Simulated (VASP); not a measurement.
A run of VASP 6.6.1 is set up as follows.

INCAR

```
SYSTEM = C10N
PREC     = Accurate       ! precision mode
ENCUT    = 520            ! plane-wave cutoff, eV
EDIFF    = 1E-6           ! SCF threshold, eV
ISMEAR   = 0              ! smearing method
SIGMA    = 0.05           ! smearing width, eV
LREAL    = Auto         
LASPH    = .True.         ! aspherical terms in the spheres
NELM     = 80             ! most SCF steps
ALGO     = Normal         ! electronic algorithm
ISIF     = 2              ! what is computed and relaxed
LWAVE    = .False.        ! write WAVECAR
LCHARG   = .False.        ! write CHGCAR
LDIPOL   = .True.       
IDIPOL   = 3            
DIPOL    = 0.5 0.5 0.300
GGA      = PE             ! functional
IVDW     = 12             ! dispersion correction
NBANDS   = 62             ! bands
```

KPOINTS

```
regular mesh
0
Gamma
  5 8 1
  0 0 0
```

POSCAR

```
C10N
1.0
    5.0304222913      0.0000000000      0.0000000000
    0.0000000000      3.5570457144      0.0000000000
    0.0000000000      0.0000000000     23.3751415636
C N
20 2
Direct
    0.2500000000      0.0000000000      0.1711219583
    0.7500000000      0.0000000000      0.1711219583
    0.0000000000      0.2500000000      0.1711219583
    0.5000000000      0.2500000000      0.1711219583
    0.0000000000      0.5000000000      0.2249229405
    0.5000000000      0.5000000000      0.2249229405
    0.2500000000      0.7500000000      0.2249229405
    0.7500000000      0.7500000000      0.2249229405
    0.2500000000      0.0023818349      0.2785827709
    0.7500000000      0.0023818349      0.2785827709
    0.0000000000      0.2476181651      0.2785827709
    0.5000000000      0.2476181651      0.2785827709
    0.0000000000      0.5094747643      0.3338767234
    0.5000000000      0.5094747643      0.3338767234
    0.2500000000      0.7405252357      0.3338767234
    0.7500000000      0.7405252357      0.3338767234
    0.2500000000      0.0286707462      0.3796829011
    0.7500000000      0.0286707462      0.3796829011
    0.0000000000      0.2213292538      0.3796829011
    0.5000000000      0.2213292538      0.3796829011
    0.5000000000      0.2786707462      0.5037463209
    0.5000000000      0.2786707462      0.5508048595
```

Potentials or basis: VASP PAW PBE potentials, release 64 (C, N).

Command:

```console
$ cat potpaw_PBE.64/C/POTCAR potpaw_PBE.64/N/POTCAR > POTCAR
$ mpirun -np 1 vasp_std > vasp.out
```

**Question.** Estimate the band gap on the k mesh.

**Answer.** Zero (bands 45 and 46 overlap by 0.02 eV).

**Question.** What does it give for the largest force?

**Answer.** 4.372 eV/Å.

**Question.** Estimate the dispersion energy per atom.

**Answer.** -0.142 eV.

Forces in eV/Å, atoms in the order of the input:
```
C   -0.006  4.261  0.946
C    0.006  4.261  0.946
C    0.000 -4.267  0.952
C    0.000 -4.250  0.936
C    0.000  1.059 -0.988
C    0.000  1.068 -0.958
C   -0.002 -1.060 -0.975
C    0.002 -1.060 -0.975
C    0.000 -0.014 -0.003
C    0.000 -0.014 -0.003
C    0.000  0.003  0.031
C    0.000 -0.016 -0.014
C    0.000  0.024 -0.022
C    0.000 -0.003  0.031
C    0.024  0.023 -0.030
C   -0.024  0.023 -0.030
C   -0.013 -0.034  0.052
C    0.013 -0.034  0.052
C    0.000  0.011  0.081
C    0.000 -0.057 -0.322
N    0.000  0.095 -1.881
N    0.000 -0.021  2.175
```

Caveat: the standard files for N, O and F lose accuracy on very short bonds.

The PBE+D3(BJ) single point behind this (22 atoms in its input) took 16 min on one MPI rank of Intel Xeon Platinum 8275CL (Skylake/Cascade Lake). The host was shared with other jobs, which can slow a run.
